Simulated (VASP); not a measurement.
# Al2O3 (P1) in VASP: single point with LDA

Aim: the single point of Al2O3 with LDA.

All numbers are computed with VASP 6.6.1; they aren't measurements. Logs are shortened: lines on timing, memory, paths and dates and some standing lists are left out, and cuts for length are marked.

**1. The cell of the first run**

The typed cell holds 20 atoms: a = 9.194 Å, b = 9.194 Å, c = 9.194 Å, α = 30.38°, β = 30.38°, γ = 30.38°.

**2. Single point, LDA**

INCAR reads:

```
PREC = Accurate
ENCUT = 520
EDIFF = 1E-6
ISMEAR = -1
SIGMA = 0.17
LREAL = Auto
LASPH = True
NELM = 100
ALGO = Normal
ISIF = 2
LWAVE = False
LCHARG = True
LELF = True
LVHAR = True
NBANDS = 64
```

KPOINTS reads:

```
Automatic mesh
0
Gamma
  3 3 3
```

POSCAR reads:

```
Al2O3
1.0
   -2.4091640000     -1.3909320000      8.7630980000
    2.4091640000     -1.3909320000      8.7630980000
    0.0000000000      2.7818630000      8.7630980000
Al O
8 12
Direct
    0.1883102037     -0.0189816204      0.3472581306
    0.0879270738     -0.1159195718      0.2323494503
    0.3571840678      0.1185535719      0.4814466804
    0.4519654749      0.2156594368      0.6176511402
    0.7119129287      0.4573432938      0.8366896199
    0.5948287243      0.3534586889      0.7581981242
    0.8726814333      0.6016330530      0.9950062951
    0.9378462838      0.7330449503      1.1051932054
    0.3558483296      0.7199995455      0.7895540638
    0.6617727628      0.1280606535      1.0802129988
    0.9490042402      0.3981077467      0.5051439162
    0.1992359809      0.3316885661      1.0862432629
    0.8852398383     -0.0431319953      0.7623361561
    0.5893955862      0.6704195430      0.3591899304
    0.8536213302      0.2143539328      0.2964851139
    0.1620774920      0.5984944400      0.6165666097
    0.4647223907     -0.0901173795      0.9878811780
    0.7379748021     -0.1585602616      0.5270662954
    0.3788181024      0.4727511016      0.2605717306
    0.1064244580      0.1599700033      0.8451302529
```

Potentials or basis: VASP PAW LDA potentials, release 64 (Al, O).

Started as:

```bash
cat potpaw_LDA.64/Al/POTCAR potpaw_LDA.64/O/POTCAR > POTCAR
mpirun -np 1 vasp_std > vasp.out
```

OUTCAR:

```text
PREC = Accurate
   ENCUT = 520
   EDIFF = 1E-6
   ISMEAR = -1
   LREAL = Auto
   LASPH = True
   NELM = 100
   ISIF = 2

 ion  position               nearest neighbor table
   1  0.188  0.981  0.347-  12 1.72  13 1.91  15 1.91  14 1.94  16 1.99  17 2.04   7 2.69   2 2.74
                             7 2.80   7 2.95   6 3.19   6 3.21   6 3.33
   2  0.088  0.884  0.232-  18 1.77  20 1.80  19 1.89  15 1.95  17 2.04  16 2.21   1 2.74   4 2.77
                             4 2.86   4 2.99   5 3.18   5 3.30   5 3.36
   3  0.357  0.119  0.481-  10 1.87   9 1.89  11 1.91  19 1.94  20 2.01  18 2.06   5 2.79   5 2.79
                             5 2.86   4 2.88   8 3.11   8 3.23   8 3.27
   4  0.452  0.216  0.618-  17 1.76  16 1.81  15 1.88  20 2.06  19 2.12  18 2.24   2 2.77   2 2.86
                             3 2.88   2 2.99   7 3.12   7 3.25   7 3.28
   5  0.712  0.457  0.837-  10 1.82  18 1.89  20 1.91  11 1.92   9 1.93  19 2.05   6 2.63   3 2.79
                             3 2.79   3 2.86   2 3.18   2 3.30   2 3.36
   6  0.595  0.353  0.758-  13 1.89  14 1.89  12 1.91  11 1.94  10 1.95   9 2.02   5 2.63   8 2.75
                             8 2.89   8 2.90   1 3.19   1 3.21   1 3.33
   7  0.873  0.602  0.995-  16 1.80  13 1.85  15 1.90  12 1.94  17 1.97  14 2.04   1 2.69   8 2.69
                             1 2.80   1 2.95   4 3.12   4 3.25   4 3.28
   8  0.938  0.733  0.105-  10 1.83  11 1.89   9 1.94  14 2.00  13 2.03  12 2.12   7 2.69   6 2.75
                             6 2.89   6 2.90   3 3.11   3 3.23   3 3.27
   9  0.356  0.720  0.790-   3 1.89   5 1.93   8 1.94   6 2.02
  10  0.662  0.128  0.080-   5 1.82   8 1.83   3 1.87   6 1.95
  11  0.949  0.398  0.505-   8 1.89   3 1.91   5 1.92   6 1.94
  12  0.199  0.332  0.086-   1 1.72   6 1.91   7 1.94   8 2.12
  13  0.885  0.957  0.762-   7 1.85   6 1.89   1 1.91   8 2.03
  14  0.589  0.670  0.359-   6 1.89   1 1.94   8 2.00   7 2.04
  15  0.854  0.214  0.296-   4 1.88   7 1.90   1 1.91   2 1.95
  16  0.162  0.598  0.617-   7 1.80   4 1.81   1 1.99   2 2.21
  17  0.465  0.910  0.988-   4 1.76   7 1.97   2 2.04   1 2.04
  18  0.738  0.841  0.527-   2 1.77   5 1.89   3 2.06   4 2.24
  19  0.379  0.473  0.261-   2 1.89   3 1.94   5 2.05   4 2.12
  20  0.106  0.160  0.845-   2 1.80   5 1.91   3 2.01   4 2.06

  LATTYP: Found a trigonal (rhomboedric) cell.
 ALAT       =     9.1940551208
 COS(alpha) =     0.8626753161

  Lattice vectors:

 A1 = (  -2.4091640000,  -1.3909320000,   8.7630980000)
 A2 = (   2.4091640000,  -1.3909320000,   8.7630980000)
 A3 = (   0.0000000000,   2.7818630000,   8.7630980000)

Analysis of symmetry for initial positions (statically):
=====================================================================
 Subroutine PRICEL returns:
 Original cell was already a primitive cell.

 Routine SETGRP: Setting up the symmetry group for a
 trigonal (rhombohedral) supercell.

 Subroutine GETGRP returns: Found  1 space group operations
 (whereof  1 operations were pure point group operations)
 out of a pool of 12 trial point group operations.

The static configuration has the point symmetry C_1 .

Analysis of symmetry for dynamics (positions and initial velocities):
=====================================================================
 Subroutine PRICEL returns:
 Original cell was already a primitive cell.

 Routine SETGRP: Setting up the symmetry group for a
 trigonal (rhombohedral) supercell.

 Subroutine GETGRP returns: Found  1 space group operations
 (whereof  1 operations were pure point group operations)
 out of a pool of 12 trial point group operations.

The dynamic configuration has the point symmetry C_1 .

 Subroutine INISYM returns: Found  1 space group operations
 (whereof  1 operations are pure point group operations),
 and found     1 'primitive' translations

----------------------------------------------------------------------------------------

                                     Primitive cell

  volume of cell :     176.1899

  direct lattice vectors                    reciprocal lattice vectors
    -2.409164000 -1.390932000  8.763098000    -0.207540873 -0.119823763  0.038038293
     2.409164000 -1.390932000  8.763098000     0.207540873 -0.119823763  0.038038293
     0.000000000  2.781863000  8.763098000     0.000000000  0.239647526  0.038038307

  length of vectors
     9.194055121  9.194055121  9.194055052     0.242647605  0.242647605  0.242647583

  position of ions in fractional coordinates (direct lattice)
     0.188310204  0.981018380  0.347258131
     0.087927074  0.884080428  0.232349450
[... 54 lines left out ...]
     0.069180291 -0.039941254  0.012679431     0.000000000  0.333333333  0.000000000
     0.000000000  0.079882509  0.012679436     0.000000000  0.000000000  0.333333333

  Length of vectors
     0.080882535  0.080882535  0.080882528

  Shift w.r.t. Gamma in fractional coordinates (k-lattice)
     0.000000000  0.000000000  0.000000000

 Subroutine IBZKPT returns following result:
 ===========================================

 Found     14 irreducible k-points:

 Following reciprocal coordinates:
            Coordinates               Weight
  0.000000  0.000000  0.000000      1.000000
  0.333333  0.000000  0.000000      2.000000
  0.000000  0.333333  0.000000      2.000000
  0.000000  0.000000  0.333333      2.000000
  0.333333  0.333333  0.000000      2.000000
 -0.333333 -0.000000 -0.333333      2.000000
  0.000000  0.333333  0.333333      2.000000
 -0.333333  0.333333  0.000000      2.000000
  0.333333 -0.000000 -0.333333      2.000000
  0.000000 -0.333333  0.333333      2.000000
  0.333333  0.333333  0.333333      2.000000
 -0.333333  0.333333  0.333333      2.000000
  0.333333 -0.333333  0.333333      2.000000
  0.333333  0.333333 -0.333333      2.000000
   k-points           NKPTS =     14   k-points in BZ     NKDIM =     14   number of bands    NBANDS=     64
   number of dos      NEDOS =    301   number of ions     NIONS =     20
   total plane-waves  NPLWV = 343000
   dimension x,y,z NGX =    70 NGY =   70 NGZ =   70
   dimension x,y,z NGXF=   140 NGYF=  140 NGZF=  140
   ions per type =               8  12
   NGX,Y,Z   is equivalent  to a cutoff of  12.66, 12.66, 12.66 a.u.
   NGXF,Y,Z  is equivalent  to a cutoff of  25.31, 25.31, 25.31 a.u.
 SYSTEM =  unknown system
   PREC   = accura    normal or accurate (medium, high low for compatibility)
   ISTART =      0    job   : 0-new  1-cont  2-samecut
   ICHARG =      2    charge: 1-file 2-atom 10-const
   ISPIN  =      1    spin polarized calculation?
   LNONCOLLINEAR =      F non collinear calculations
   LSORBIT =      F    spin-orbit coupling
   LASPH  =      T    aspherical Exc in radial PAW
   ENCUT  =  520.0 eV  38.22 Ry    6.18 a.u.  17.09 17.09 17.09*2*pi/ulx,y,z
   NELM   =    100;   NELMIN=  2; NELMDL= -5     # of ELM steps
   EDIFF  = 0.1E-05   stopping-criterion for ELM
   LREAL  =      T    real-space projection
   EDIFFG = 0.1E-04   stopping-criterion for IOM
   NSW    =      0    number of steps for IOM
   IBRION =     -1    ionic relax: 0-MD 1-quasi-New 2-CG
   NFREE  =      0    steps in history (QN), initial steepest desc. (CG)
   ISIF   =      2    stress and relaxation
   ISYM   =      2    0-nonsym 1-usesym 2-fastsym
   POTIM  = 0.5000    time-step for ionic-motion
   TEBEG  =    0.0;   TEEND  =   0.0 temperature during run
   PSTRESS=    0.0 pullay stress
   NELECT =      96.0000    total number of electrons
   NUPDOWN=      -1.0000    fix difference up-down
   EMIN   =  10.00;   EMAX   =-10.00  energy-range for DOS
   EFERMI =   0.00;   METHOD = LEGACY
   ISMEAR =    -1;   SIGMA  =   0.17  broadening in eV -4-tet -1-fermi 0-gaus
   EFERMI_NEDOS =   21; number of points for ismear=-14 and -15
   IALGO  =     38    algorithm
   IMIX   =      4    mixing-type and parameters
     AMIX     =   0.40;   BMIX     =  1.00
     AMIX_MAG =   1.60;   BMIX_MAG =  1.00
  volume/ion in A,a.u.               =       8.81        59.45
  Fermi-wavevector in a.u.,A,eV,Ry     =   1.337124  2.526797 24.325849  1.787899
  Thomas-Fermi vector in A             =   2.465697
   LORBIT       =      0    0 simple, 1 ext, 2 COOP (PROOUT), +10 PAW based schemes
   GGA     = CA    functional components
   LHFCALC =     F    Hartree Fock is set to
   AEXX    =    0.0000 exact exchange contribution
   IVDW    =     0    specifies the selected vdW correction
   LEPSILON=     F    determine dielectric tensor
   LRPA    =     F    only Hartree local field effects (RPA)
 non-spin polarized calculation
  energy-cutoff  :      520.00
  volume of cell :      176.19
 maximum number of plane-waves:      4759
 NGX is ok and might be reduce to    70
   NGX = 35   NGY = 35   NGZ = 35

 number of electron      96.0000000 magnetization

 Free energy of the ion-electron system (eV)
  ---------------------------------------------------
  ext. energy  EPLUGINS =         0.00000000
  ---------------------------------------------------
  free energy    TOTEN  =      -164.41620588 eV

  energy without entropy =     -164.41620540  energy(sigma->0) =     -164.41620564

 E-fermi :   8.6471     XC(G=0): -11.9846

 val. band max:        5.9395993485   @ k =   0.3333   0.3333   0.3333
 cond. band min:      10.9921020717   @ k =   0.0000   0.0000   0.0000
 fundamental gap:      5.0525027232
 Fermi energy:         8.6470770388

 k-point     1 :       0.0000    0.0000    0.0000
  band No.  band energies     occupation
      1     -13.5461      2.00000
      2     -12.7175      2.00000
      3     -12.1193      2.00000
      4     -11.3154      2.00000
      5     -11.1173      2.00000
      6     -10.9761      2.00000
[... 871 lines left out ...]
     59      16.0928      0.00000
     60      16.3005      0.00000
 [bands above 60 left out]

------------------------ aborting loop because EDIFF is reached ----------------------------------------

  FORCE on cell =-STRESS in cart. coord.  units (eV):
  Direction    XX          YY          ZZ          XY          YZ          ZX
  --------------------------------------------------------------------------------------
  -------------------------------------------------------------------------------------
  Total      -11.5770067     -6.9504563    -11.2554028     -1.6520638      0.3462488      1.8604899
  in kB     -105.2751306    -63.2037460   -102.3506364    -15.0229882      3.1486024     16.9183037
  external PRESSURE =     -90.2765043 kB  Pullay stress =       0.0000000 kB

 VOLUME and BASIS-vectors are now :
 -----------------------------------------------------------------------------
  energy-cutoff  :      520.00
  volume of cell :      176.19
      direct lattice vectors                 reciprocal lattice vectors
    -2.409164000 -1.390932000  8.763098000    -0.207540873 -0.119823763  0.038038293
     2.409164000 -1.390932000  8.763098000     0.207540873 -0.119823763  0.038038293
     0.000000000  2.781863000  8.763098000     0.000000000  0.239647526  0.038038307

 POSITION                                       TOTAL-FORCE (eV/Angst)
 -----------------------------------------------------------------------------------
      1.90976     -0.66043     13.29000        -2.453548      1.678640     -0.869341
      1.91806     -0.70563     10.55390        -1.678580      0.215192      0.057188
     -0.57490      0.67760      8.38790         0.212466      0.632855      1.675762
     -0.56930      0.78960     11.26300         0.513296     -1.280299     -2.144338
     -0.61330      0.70120     17.57830         0.787648     -0.491026      2.344412
     -0.58150      0.79020     14.95410         0.543742     -0.616261     -0.362642
[... 12 lines left out ...]
      0.22630     -0.45960      9.74580        -1.024743     -1.228323     -0.246639
      0.12900      1.98050      9.74040         0.357784      0.052179     -0.041973
 -----------------------------------------------------------------------------------
    total drift:                                0.003541      0.001444     -0.005095

  FREE ENERGIE OF THE ION-ELECTRON SYSTEM (eV)
  ---------------------------------------------------
  free  energy   TOTEN  =      -164.4162058830 eV

  energy  without entropy=     -164.4162054018  energy(sigma->0) =     -164.41620564
```

Wall time 18 min (1 thread of Intel Xeon Platinum 8488C (Sapphire Rapids), shared host); peak memory 0.56 GiB.

Results:

* Free energy: -164.4162 eV
* Pressure: -9.0 GPa
* Largest force: 3.097 eV/Å
* Band gap on the k mesh: 5.05 eV

Forces on the atoms (eV/Å):
```
Al  -2.454  1.679 -0.869
Al  -1.679  0.215  0.057
Al   0.212  0.633  1.676
Al   0.513 -1.280 -2.144
Al   0.788 -0.491  2.344
Al   0.544 -0.616 -0.363
Al   1.324  0.948 -0.716
Al  -1.134  0.285 -0.647
O    0.772  0.672 -0.793
O   -0.484  1.759 -1.053
O   -0.323 -1.277  0.510
O    1.004 -2.517  1.047
O    0.214 -0.729  1.448
O   -0.103  0.188 -0.141
O    0.282  0.128  0.028
O    0.095 -0.488 -0.291
O   -0.225  1.037  0.531
O    1.320  1.030 -0.334
O   -1.025 -1.228 -0.247
O    0.358  0.052 -0.042
```

Levels at points of the mesh, in eV from the valence-band top:
```csv
k point,band 45,band 46,band 47,band 48,band 49,band 50,band 51,band 52
"(0.00, 0.00, 0.00)",-0.65,-0.45,-0.12,0.00,5.05,7.31,7.56,8.12
```

Caveat: the k points lie up to 0.51 Å⁻¹ apart; the atoms stand as in a frame of molecular dynamics; forces of over 1 eV/Å act on the atoms, so gaps and moduli don't describe the material at rest. A k mesh can miss the band edges.
